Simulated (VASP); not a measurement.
# Ni2O3 (Pn-3m) in VASP: notebook, part 2 of 3

VASP 6.6.1.

## (3) Single point, PBE

This run uses another cell than the first one, of 9.22 Å³/atom, 1.021 times its volume.

The input, INCAR:

```
SYSTEM = Ni2O3
PREC = Accurate ; ENCUT = 520
EDIFF = 1E-6 ; ISMEAR = -1
SIGMA = 0.06122561905347299 ; LREAL = .False.
LASPH = .True. ; NELM = 100
ALGO = Normal ; ISIF = 2
LWAVE = .False. ; LCHARG = .False.
GGA = PE ; NBANDS = 49
```

The input, KPOINTS:

```
regular mesh
0
Gamma
  8 8 8
  0 0 0
```

The input, POSCAR:

```
Ni2O3
1.0
    4.5168624681      0.0000000000      0.0000000000
    0.0000000000      4.5168624681      0.0000000000
    0.0000000000      0.0000000000      4.5168624681
Ni O
4 6
Direct
    0.2500000000      0.2500000000      0.2500000000
    0.7500000000      0.7500000000      0.2500000000
    0.7500000000      0.2500000000      0.7500000000
    0.2500000000      0.7500000000      0.7500000000
    0.5000000000      0.0000000000      0.0000000000
    0.0000000000      0.5000000000      0.0000000000
    0.0000000000      0.0000000000      0.5000000000
    0.5000000000      0.5000000000      0.0000000000
    0.5000000000      0.0000000000      0.5000000000
    0.0000000000      0.5000000000      0.5000000000
```

Potentials or basis: VASP PAW PBE potentials, release 64 (Ni, O).

Started as:

```sh
> cat potpaw_PBE.64/Ni/POTCAR potpaw_PBE.64/O/POTCAR > POTCAR
> mpirun -np 1 vasp_std > vasp.out
```

OUTCAR:

```text
SYSTEM = Ni2O3
   PREC = Accurate
   ENCUT = 520
   EDIFF = 1E-6
   ISMEAR = -1
   LREAL = .False.
   LASPH = .True.
   NELM = 100
   ISIF = 2
   GGA = PE

 ion  position               nearest neighbor table
   1  0.250  0.250  0.250-   5 1.96   6 1.96   7 1.96   8 1.96   9 1.96  10 1.96
   2  0.750  0.750  0.250-   5 1.96   6 1.96   7 1.96   8 1.96   9 1.96  10 1.96
   3  0.750  0.250  0.750-   5 1.96   6 1.96   7 1.96   8 1.96   9 1.96  10 1.96
   4  0.250  0.750  0.750-   5 1.96   6 1.96   7 1.96   8 1.96   9 1.96  10 1.96
   5  0.500  0.000  0.000-   1 1.96   2 1.96   3 1.96   4 1.96
   6  0.000  0.500  0.000-   1 1.96   2 1.96   3 1.96   4 1.96
   7  0.000  0.000  0.500-   1 1.96   2 1.96   3 1.96   4 1.96
   8  0.500  0.500  0.000-   1 1.96   2 1.96   3 1.96   4 1.96
   9  0.500  0.000  0.500-   1 1.96   2 1.96   3 1.96   4 1.96
  10  0.000  0.500  0.500-   1 1.96   2 1.96   3 1.96   4 1.96

  LATTYP: Found a simple cubic cell.
 ALAT       =     4.5168624681

  Lattice vectors:

 A1 = (   4.5168624681,   0.0000000000,   0.0000000000)
[... 205 lines left out ...]
      2     -13.0888      2.00000
      3     -13.0888      2.00000
      4     -11.7228      2.00000
      5     -11.7228      2.00000
      6     -10.7731      2.00000
[... 1237 lines left out ...]
     48      15.4531      0.00000
     49      16.4315      0.00000

 [... further k-points ...]

------------------------ aborting loop because EDIFF is reached ----------------------------------------

  FORCE on cell =-STRESS in cart. coord.  units (eV):
  Direction    XX          YY          ZZ          XY          YZ          ZX
  --------------------------------------------------------------------------------------
  -------------------------------------------------------------------------------------
  Total        5.4269630      5.4269630      5.4269630      0.0000000     -0.0000000      0.0000000
  in kB       94.3532447     94.3532447     94.3532447      0.0000000     -0.0000000      0.0000000
  external PRESSURE =      94.3532447 kB  Pullay stress =       0.0000000 kB

 VOLUME and BASIS-vectors are now :
 -----------------------------------------------------------------------------
  energy-cutoff  :      520.00
  volume of cell :       92.15
      direct lattice vectors                 reciprocal lattice vectors
     4.516862468  0.000000000  0.000000000     0.221392616  0.000000000  0.000000000
     0.000000000  4.516862468  0.000000000     0.000000000  0.221392616  0.000000000
     0.000000000  0.000000000  4.516862468     0.000000000  0.000000000  0.221392616

 POSITION                                       TOTAL-FORCE (eV/Angst)
 -----------------------------------------------------------------------------------
      1.12922      1.12922      1.12922         0.000000     -0.000000     -0.000000
      3.38765      3.38765      1.12922         0.000000     -0.000000     -0.000000
      3.38765      1.12922      3.38765         0.000000     -0.000000      0.000000
      1.12922      3.38765      3.38765        -0.000000     -0.000000     -0.000000
      2.25843      0.00000      0.00000        -0.000000      0.000000      0.000000
      0.00000      2.25843      0.00000        -0.000000      0.000000     -0.000000
      0.00000      0.00000      2.25843        -0.000000      0.000000      0.000000
      2.25843      2.25843      0.00000        -0.000000      0.000000      0.000000
      2.25843      0.00000      2.25843        -0.000000      0.000000      0.000000
      0.00000      2.25843      2.25843        -0.000000      0.000000      0.000000
 -----------------------------------------------------------------------------------
    total drift:                               -0.000000      0.000000     -0.000000

  FREE ENERGIE OF THE ION-ELECTRON SYSTEM (eV)
  ---------------------------------------------------
  free  energy   TOTEN  =       -56.8482958537 eV

  energy  without entropy=      -56.7736538811  energy(sigma->0) =      -56.81097487
```

OSZICAR:

```text
N       E                     dE             d eps       ncg     rms          rms(c)
DAV:   1     0.877838226411E+03    0.87784E+03   -0.35976E+04  3430   0.202E+03
DAV:   2     0.677244414918E+02   -0.81011E+03   -0.74351E+03  3662   0.497E+02
DAV:   3    -0.698843432284E+02   -0.13761E+03   -0.12766E+03  3738   0.216E+02
DAV:   4    -0.771728529229E+02   -0.72885E+01   -0.71538E+01  3951   0.510E+01
DAV:   5    -0.773580651085E+02   -0.18521E+00   -0.18502E+00  4113   0.783E+00    0.421E+01
DAV:   6    -0.913985033043E+02   -0.14040E+02   -0.15841E+02  5027   0.170E+02    0.701E+01
DAV:   7    -0.559397619783E+02    0.35459E+02   -0.57627E+01  4202   0.145E+02    0.890E+00
DAV:   8    -0.568765489017E+02   -0.93679E+00   -0.13257E+01  3543   0.176E+01    0.514E+00
DAV:   9    -0.568476405642E+02    0.28908E-01   -0.22376E-01  5630   0.589E+00    0.107E+00
DAV:  10    -0.568531262187E+02   -0.54857E-02   -0.10739E-01  3933   0.495E+00    0.861E-01
DAV:  11    -0.568509224002E+02    0.22038E-02   -0.28201E-02  4581   0.336E+00    0.525E-01
DAV:  12    -0.568483031858E+02    0.26192E-02   -0.44012E-03  4629   0.114E+00    0.999E-02
DAV:  13    -0.568482937341E+02    0.94517E-05   -0.10262E-03  4817   0.244E-01    0.372E-02
DAV:  14    -0.568482971118E+02   -0.33777E-05   -0.91995E-05  3809   0.720E-02    0.187E-02
DAV:  15    -0.568482955239E+02    0.15880E-05   -0.32839E-06  3358   0.272E-02    0.101E-02
DAV:  16    -0.568482958537E+02   -0.32980E-06   -0.16697E-06  2836   0.855E-03
   1 F= -.56848296E+02 E0= -.56810975E+02  d E =-.746420E-01
```

Wall time 2.5 min (1 thread of Intel Xeon Platinum 8488C (Sapphire Rapids), shared host); peak memory 0.27 GiB.

What came out:

```yaml
Free_energy: -56.8483 eV
Pressure: 9.4 GPa
Band_gap_on_the_k_mesh: zero (band 38 reaches 6.57 eV, above the bottom of band 39 at 5.79 eV)
```

Levels at points of the mesh, in eV from the Fermi level:
```tsv
k point	band 36	band 37	band 38	band 39	band 40	band 41
(0.00, 0.00, 0.00)	-0.86	-0.86	-0.86	1.18	1.18	1.18
(0.50, 0.00, 0.00)	-1.09	-0.45	-0.45	0.37	0.37	0.77
(0.50, 0.50, 0.00)	-1.26	-0.10	-0.10	0.07	0.07	0.65
(0.50, 0.50, 0.50)	-1.28	-0.68	-0.68	-0.68	1.00	1.00
```

Caveat: the run has no spin polarisation; semilocal functionals often make such compounds metallic where correlation or magnetic order opens a gap, which also shifts bond lengths. Spin polarisation is off, so any magnetic state and its effect on volume and gap are missing.

## (4) Single point, PBE

This run uses another cell than the first one, of 9.41 Å³/atom, 1.043 times its volume.

The input, INCAR:

```
PREC = Accurate
ENCUT = 520
EDIFF = 1E-6
ISMEAR = -1
SIGMA = 0.06122561905347299
LREAL = F
LASPH = T
NELM = 100
ALGO = Normal
ISIF = 2
LWAVE = F
LCHARG = T
GGA = PE
LELF = T
LVHAR = T
NBANDS = 49
```

The input, KPOINTS:

```
regular mesh
0
Gamma
  8 8 8
```

POSCAR, as its differences from that of step 3:

```diff
@@ -2,5 +2,5 @@
 1.0
-    4.5168624681      0.0000000000      0.0000000000
-    0.0000000000      4.5168624681      0.0000000000
-    0.0000000000      0.0000000000      4.5168624681
+    4.5480142282      0.0000000000      0.0000000000
+    0.0000000000      4.5480142282      0.0000000000
+    0.0000000000      0.0000000000      4.5480142282
 Ni O
```

Potentials or basis: VASP PAW PBE potentials, release 64 (Ni, O).

Started as:

```sh
> cat potpaw_PBE.64/Ni/POTCAR potpaw_PBE.64/O/POTCAR > POTCAR
> mpirun -np 1 vasp_std > vasp.out
```

OUTCAR:

```text
PREC = Accurate
   ENCUT = 520
   EDIFF = 1E-6
   ISMEAR = -1
   LREAL = F
   LASPH = T
   NELM = 100
   ISIF = 2
   GGA = PE

 ion  position               nearest neighbor table
   1  0.250  0.250  0.250-   5 1.97   6 1.97   7 1.97   8 1.97   9 1.97  10 1.97
   2  0.750  0.750  0.250-   5 1.97   6 1.97   7 1.97   8 1.97   9 1.97  10 1.97
   3  0.750  0.250  0.750-   5 1.97   6 1.97   7 1.97   8 1.97   9 1.97  10 1.97
   4  0.250  0.750  0.750-   5 1.97   6 1.97   7 1.97   8 1.97   9 1.97  10 1.97
   5  0.500  0.000  0.000-   1 1.97   2 1.97   3 1.97   4 1.97
   6  0.000  0.500  0.000-   1 1.97   2 1.97   3 1.97   4 1.97
   7  0.000  0.000  0.500-   1 1.97   2 1.97   3 1.97   4 1.97
   8  0.500  0.500  0.000-   1 1.97   2 1.97   3 1.97   4 1.97
   9  0.500  0.000  0.500-   1 1.97   2 1.97   3 1.97   4 1.97
  10  0.000  0.500  0.500-   1 1.97   2 1.97   3 1.97   4 1.97

  LATTYP: Found a simple cubic cell.
 ALAT       =     4.5480142282

  Lattice vectors:

 A1 = (   4.5480142282,   0.0000000000,   0.0000000000)
 A2 = (   0.0000000000,   4.5480142282,   0.0000000000)
 A3 = (   0.0000000000,   0.0000000000,   4.5480142282)

Analysis of symmetry for initial positions (statically):
=====================================================================
 Subroutine PRICEL returns:
 Original cell was already a primitive cell.

 Routine SETGRP: Setting up the symmetry group for a
 simple cubic supercell.

 Subroutine GETGRP returns: Found 48 space group operations
 (whereof 24 operations were pure point group operations)
 out of a pool of 48 trial point group operations.

The static configuration has the point symmetry T_d .
 The point group associated with its full space group is O_h .

Analysis of symmetry for dynamics (positions and initial velocities):
=====================================================================
 Subroutine PRICEL returns:
[... 151 lines left out ...]
   GGA     = PE    functional components
   LHFCALC =     F    Hartree Fock is set to
   AEXX    =    0.0000 exact exchange contribution
   IVDW    =     0    specifies the selected vdW correction
   LEPSILON=     F    determine dielectric tensor
   LRPA    =     F    only Hartree local field effects (RPA)
 non-spin polarized calculation
  energy-cutoff  :      520.00
  volume of cell :       94.07
 maximum number of plane-waves:      2560
 NGX is ok and might be reduce to    36
   NGX = 17   NGY = 17   NGZ = 17

 number of electron      76.0000008 magnetization

 Free energy of the ion-electron system (eV)
  ---------------------------------------------------
  ext. energy  EPLUGINS =         0.00000000
  ---------------------------------------------------
  free energy    TOTEN  =       -56.93471691 eV

  energy without entropy =      -56.85915661  energy(sigma->0) =      -56.89693676

 E-fermi :   6.1623     XC(G=0): -11.9392

 val. band max:        6.1529612240   @ k =   0.2500   0.2500   0.0000
 cond. band min:       6.1681917565   @ k =   0.2500   0.2500   0.2500
 fundamental gap:      0.0152305325
 Fermi energy:         6.1622669800

 k-point     1 :       0.0000    0.0000    0.0000
  band No.  band energies     occupation
      1     -14.7580      2.00000
      2     -13.2348      2.00000
      3     -13.2348      2.00000
      4     -11.9044      2.00000
      5     -11.9044      2.00000
      6     -10.9981      2.00000
[... 1237 lines left out ...]
     48      15.0416      0.00000
     49      16.0597      0.00000

 [... further k-points ...]

------------------------ aborting loop because EDIFF is reached ----------------------------------------

  FORCE on cell =-STRESS in cart. coord.  units (eV):
  Direction    XX          YY          ZZ          XY          YZ          ZX
  --------------------------------------------------------------------------------------
  -------------------------------------------------------------------------------------
  Total        2.7509106      2.7509106      2.7509106     -0.0000000     -0.0000000     -0.0000000
  in kB       46.8512968     46.8512968     46.8512968     -0.0000000     -0.0000000     -0.0000000
  external PRESSURE =      46.8512968 kB  Pullay stress =       0.0000000 kB

 VOLUME and BASIS-vectors are now :
 -----------------------------------------------------------------------------
  energy-cutoff  :      520.00
  volume of cell :       94.07
      direct lattice vectors                 reciprocal lattice vectors
     4.548014228  0.000000000  0.000000000     0.219876181  0.000000000  0.000000000
     0.000000000  4.548014228  0.000000000     0.000000000  0.219876181  0.000000000
     0.000000000  0.000000000  4.548014228     0.000000000  0.000000000  0.219876181

 POSITION                                       TOTAL-FORCE (eV/Angst)
 -----------------------------------------------------------------------------------
      1.13700      1.13700      1.13700        -0.000000      0.000000     -0.000000
      3.41101      3.41101      1.13700         0.000000     -0.000000     -0.000000
      3.41101      1.13700      3.41101         0.000000     -0.000000      0.000000
      1.13700      3.41101      3.41101        -0.000000      0.000000     -0.000000
      2.27401      0.00000      0.00000         0.000000     -0.000000      0.000000
      0.00000      2.27401      0.00000        -0.000000     -0.000000      0.000000
      0.00000      0.00000      2.27401        -0.000000     -0.000000      0.000000
      2.27401      2.27401      0.00000         0.000000     -0.000000      0.000000
      2.27401      0.00000      2.27401         0.000000     -0.000000     -0.000000
      0.00000      2.27401      2.27401         0.000000      0.000000     -0.000000
 -----------------------------------------------------------------------------------
    total drift:                               -0.000000      0.000000      0.000000

  FREE ENERGIE OF THE ION-ELECTRON SYSTEM (eV)
  ---------------------------------------------------
  free  energy   TOTEN  =       -56.9347169076 eV

  energy  without entropy=      -56.8591566078  energy(sigma->0) =      -56.89693676
```

Run time: 3.1 min. Hardware: 1 thread of Intel Xeon Platinum 8488C (Sapphire Rapids), shared host; peak memory 0.27 GiB.

What came out:

| Item | Value |
| --- | --- |
| Free energy | -56.9347 eV |
| Pressure | 4.7 GPa |
| Band gap on the k mesh | zero (band 38 reaches 6.26 eV, above the bottom of band 39 at 5.49 eV) |

Caveat: the run has no spin polarisation; semilocal functionals often make such compounds metallic where correlation or magnetic order opens a gap, which also shifts bond lengths. Spin polarisation is off, so any magnetic state and its effect on volume and gap are missing.

(Continued in part 3 of 3.)
